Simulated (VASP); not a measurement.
# Li2S (P1) in VASP: a series of runs, part 2 of 2

VASP 6.6.1. The steps go on from the part before.

**3. Single point, r2SCAN**

Input file POSCAR:

```
Li2S
1.0
    0.0000000000      2.8445000000      2.8445000000
    2.8445000000      0.0000000000      2.8445000000
    2.8445000000      2.8445000000      0.0000000000
Li S
2 1
Direct
    0.2446312540      0.2317000034      0.2644687209
    0.7702274368      0.7373547725      0.7568560838
   -0.0032149295      0.0066956286     -0.0046137694
```

Input file INCAR.step1:

```
SYSTEM = Li2S
ALGO = Normal ; EDIFF = 1E-5
ENCUT = 830 ; GGA = PE
GGA_COMPAT = .FALSE. ; ISMEAR = 0
LASPH = .TRUE. ; LCHARG = .FALSE.
LREAL = .FALSE. ; LWAVE = .TRUE.
NBANDS = 13 ; NELM = 120
PREC = Accurate ; SIGMA = 0.01
```

Input file INCAR.step2:

```
SYSTEM = Li2S
ALGO = Normal ; EDIFF = 1E-6
ENCUT = 830 ; GGA_COMPAT = .FALSE.
ISIF = 2 ; ISMEAR = 0
ISTART = 1 ; LASPH = .TRUE.
LCHARG = .FALSE. ; LMIXTAU = .TRUE.
LREAL = .FALSE. ; LWAVE = .FALSE.
METAGGA = R2SCAN ; NBANDS = 13
NELM = 120 ; PREC = Accurate
SIGMA = 0.01
```

Input file KPOINTS:

```
k-points
0
G
  3 3 3
  0 0 0
```

Potentials or basis: VASP PAW PBE potentials, release 64 (Li_sv, S).

Command:

```sh
$ cat potpaw_PBE.64/Li_sv/POTCAR potpaw_PBE.64/S/POTCAR > POTCAR
$ cp INCAR.step1 INCAR
$ mpirun -np 1 vasp_std > vasp.out
$ cp INCAR.step2 INCAR
$ mpirun -np 1 vasp_std > vasp.out
```

OUTCAR:

```text
SYSTEM = Li2S
   EDIFF = 1E-6
   ENCUT = 830
   ISIF = 2
   ISMEAR = 0
   ISTART = 1
   LASPH = .TRUE.
   LREAL = .FALSE.
   METAGGA = R2SCAN
   NELM = 120
   PREC = Accurate

 ion  position               nearest neighbor table
   1  0.245  0.232  0.264-   3 2.40   3 2.44   3 2.47   3 2.55
   2  0.770  0.737  0.757-   3 2.40   3 2.41   3 2.50   3 2.54
   3  0.997  0.007  0.995-   2 2.40   1 2.40   2 2.41   1 2.44   1 2.47   2 2.50   2 2.54   1 2.55

  LATTYP: Found a face centered cubic cell.
 ALAT       =     5.6890000000

  Lattice vectors:

 A1 = (   0.0000000000,   2.8445000000,   2.8445000000)
 A2 = (   2.8445000000,   0.0000000000,   2.8445000000)
 A3 = (   2.8445000000,   2.8445000000,   0.0000000000)

Analysis of symmetry for initial positions (statically):
=====================================================================
 Subroutine PRICEL returns:
 Original cell was already a primitive cell.

 Routine SETGRP: Setting up the symmetry group for a
 face centered cubic supercell.

 Subroutine GETGRP returns: Found  1 space group operations
 (whereof  1 operations were pure point group operations)
 out of a pool of 48 trial point group operations.

The static configuration has the point symmetry C_1 .

Analysis of symmetry for dynamics (positions and initial velocities):
=====================================================================
 Subroutine PRICEL returns:
 Original cell was already a primitive cell.

 Routine SETGRP: Setting up the symmetry group for a
 face centered cubic supercell.

 Subroutine GETGRP returns: Found  1 space group operations
 (whereof  1 operations were pure point group operations)
 out of a pool of 48 trial point group operations.

The dynamic configuration has the point symmetry C_1 .

 Subroutine INISYM returns: Found  1 space group operations
 (whereof  1 operations are pure point group operations),
 and found     1 'primitive' translations

----------------------------------------------------------------------------------------

                                     Primitive cell

  volume of cell :      46.0307

  direct lattice vectors                    reciprocal lattice vectors
     0.000000000  2.844500000  2.844500000    -0.175777817  0.175777817  0.175777817
     2.844500000  0.000000000  2.844500000     0.175777817 -0.175777817  0.175777817
     2.844500000  2.844500000  0.000000000     0.175777817  0.175777817 -0.175777817

  length of vectors
     4.022730478  4.022730478  4.022730478     0.304456110  0.304456110  0.304456110

  position of ions in fractional coordinates (direct lattice)
     0.244631254  0.231700003  0.264468721
     0.770227437  0.737354772  0.756856084
     0.996785071  0.006695629  0.995386231

  ion indices of the primitive-cell ions
   primitive index   ion index
                 1           1
                 2           2
                 3           3

----------------------------------------------------------------------------------------

 KPOINTS: k-points

Automatic generation of k-mesh.
 Grid dimensions read from file:
 generate k-points for:    3    3    3

 Generating k-lattice:

[... 32 lines left out ...]
   k-points           NKPTS =     14   k-points in BZ     NKDIM =     14   number of bands    NBANDS=     13
   number of dos      NEDOS =    301   number of ions     NIONS =      3
   total plane-waves  NPLWV =  64000
   dimension x,y,z NGX =    40 NGY =   40 NGZ =   40
   dimension x,y,z NGXF=    80 NGYF=   80 NGZF=   80
   ions per type =               2   1
   NGX,Y,Z   is equivalent  to a cutoff of  16.53, 16.53, 16.53 a.u.
   NGXF,Y,Z  is equivalent  to a cutoff of  33.06, 33.06, 33.06 a.u.
 SYSTEM =  Li2S
   PREC   = accura    normal or accurate (medium, high low for compatibility)
   ISTART =      1    job   : 0-new  1-cont  2-samecut
   ICHARG =      0    charge: 1-file 2-atom 10-const
   ISPIN  =      1    spin polarized calculation?
   LNONCOLLINEAR =      F non collinear calculations
   LSORBIT =      F    spin-orbit coupling
   LASPH  =      T    aspherical Exc in radial PAW
   ENCUT  =  830.0 eV  61.00 Ry    7.81 a.u.   9.45  9.45  9.45*2*pi/ulx,y,z
   NELM   =    120;   NELMIN=  2; NELMDL=  0     # of ELM steps
   EDIFF  = 0.1E-05   stopping-criterion for ELM
   LREAL  =      F    real-space projection
   EDIFFG = 0.1E-04   stopping-criterion for IOM
   NSW    =      0    number of steps for IOM
   IBRION =     -1    ionic relax: 0-MD 1-quasi-New 2-CG
   NFREE  =      0    steps in history (QN), initial steepest desc. (CG)
   ISIF   =      2    stress and relaxation
   ISYM   =      2    0-nonsym 1-usesym 2-fastsym
   POTIM  = 0.5000    time-step for ionic-motion
   TEBEG  =    0.0;   TEEND  =   0.0 temperature during run
   PSTRESS=    0.0 pullay stress
   NELECT =      12.0000    total number of electrons
   NUPDOWN=      -1.0000    fix difference up-down
   EMIN   =  10.00;   EMAX   =-10.00  energy-range for DOS
   EFERMI =   0.00;   METHOD = LEGACY
   ISMEAR =     0;   SIGMA  =   0.01  broadening in eV -4-tet -1-fermi 0-gaus
   EFERMI_NEDOS =   21; number of points for ismear=-14 and -15
   IALGO  =     38    algorithm
   IMIX   =      4    mixing-type and parameters
     AMIX     =   0.40;   BMIX     =  1.00
     AMIX_MAG =   1.60;   BMIX_MAG =  1.00
  volume/ion in A,a.u.               =      15.34       103.54
  Fermi-wavevector in a.u.,A,eV,Ry     =   1.045810  1.976294 14.880934  1.093718
  Thomas-Fermi vector in A             =   2.180621
   LORBIT       =      0    0 simple, 1 ext, 2 COOP (PROOUT), +10 PAW based schemes
   METAGGA = R2SCAN    functional components
   LHFCALC =     F    Hartree Fock is set to
   AEXX    =    0.0000 exact exchange contribution
   IVDW    =     0    specifies the selected vdW correction
   LEPSILON=     F    determine dielectric tensor
   LRPA    =     F    only Hartree local field effects (RPA)
 non-spin polarized calculation
 Gauss-broadening in eV      SIGMA  =   0.01
  energy-cutoff  :      830.00
  volume of cell :       46.03
 maximum number of plane-waves:      2512
 NGX is ok and might be reduce to    40
   NGX = 19   NGY = 19   NGZ = 19

 number of electron      11.9999999 magnetization

 Free energy of the ion-electron system (eV)
  ---------------------------------------------------
  ext. energy  EPLUGINS =         0.00000000
  ---------------------------------------------------
  free energy    TOTEN  =       -17.31061930 eV

  energy without entropy =      -17.31061930  energy(sigma->0) =      -17.31061930

 E-fermi :   1.4333     XC(G=0):  -8.9167

 val. band max:        1.3259172681   @ k =   0.0000   0.0000   0.0000
 cond. band min:       5.8684004988   @ k =   0.0000   0.3333   0.3333
 fundamental gap:      4.5424832307
 Fermi energy:         1.4332914303

 k-point     1 :       0.0000    0.0000    0.0000
  band No.  band energies     occupation
      1     -44.4003      2.00000
      2     -44.3577      2.00000
      3     -10.2390      2.00000
      4       1.1552      2.00000
      5       1.2338      2.00000
      6       1.3259      2.00000
      7       6.2765      0.00000
      8       8.1230      0.00000
      9       8.1513      0.00000
     10       8.1899      0.00000
     11      12.9682      0.00000
     12      12.9916      0.00000
     13      14.4526      0.00000
[... 194 lines left out ...]
  band No.  band energies     occupation
      1     -44.3812      2.00000
      2     -44.3747      2.00000
      3      -9.6933      2.00000
      4      -1.0454      2.00000
      5      -0.5684      2.00000
      6       0.2763      2.00000
      7       6.8950      0.00000
      8      10.0670      0.00000
      9      10.9726      0.00000
     10      11.6491      0.00000
     11      11.8282      0.00000
     12      12.2668      0.00000
     13      16.9561      0.00000

------------------------ aborting loop because EDIFF is reached ----------------------------------------

  FORCE on cell =-STRESS in cart. coord.  units (eV):
  Direction    XX          YY          ZZ          XY          YZ          ZX
  --------------------------------------------------------------------------------------
  -------------------------------------------------------------------------------------
  Total        0.0999189      0.0776329      0.1075396      0.0914246     -0.0338842      0.0654828
  in kB        3.4778450      2.7021441      3.7430973      3.1821883     -1.1793952      2.2792391
  external PRESSURE =       3.3076955 kB  Pullay stress =       0.0000000 kB

 VOLUME and BASIS-vectors are now :
 -----------------------------------------------------------------------------
  energy-cutoff  :      830.00
  volume of cell :       46.03
      direct lattice vectors                 reciprocal lattice vectors
     0.000000000  2.844500000  2.844500000    -0.175777817  0.175777817  0.175777817
     2.844500000  0.000000000  2.844500000     0.175777817 -0.175777817  0.175777817
     2.844500000  2.844500000  0.000000000     0.175777817  0.175777817 -0.175777817

 POSITION                                       TOTAL-FORCE (eV/Angst)
 -----------------------------------------------------------------------------------
      1.41135      1.44813      1.35492         0.003312     -0.028530      0.226236
      4.25028      4.34379      4.28832         0.042111     -0.259003     -0.088660
      2.85042      5.66673      2.85440        -0.045423      0.287533     -0.137575
 -----------------------------------------------------------------------------------
    total drift:                               -0.004538     -0.023818     -0.007282

  FREE ENERGIE OF THE ION-ELECTRON SYSTEM (eV)
  ---------------------------------------------------
  free  energy   TOTEN  =       -17.3106193025 eV

  energy  without entropy=      -17.3106193025  energy(sigma->0) =      -17.31061930
```

Run time: 72 s. Hardware: 1 thread of Intel Xeon Platinum 8488C (Sapphire Rapids), shared host; peak memory 0.24 GiB.

Results:

```
Free energy            : -17.3106 eV
Pressure               : 0.3 GPa
Largest force          : 0.322 eV/Å
Band gap on the k mesh : 4.54 eV (least direct gap 4.95 eV)
```

Forces on the atoms (eV/Å):
```
Li   0.003 -0.029  0.226
Li   0.042 -0.259 -0.089
S   -0.045  0.288 -0.138
```

Caveat: the k points lie up to 0.64 Å⁻¹ apart; the PAW data sets were made with another functional, which shifts forces and pressure a little; an odd mesh through Γ misses points on the zone boundary, where band edges can lie.
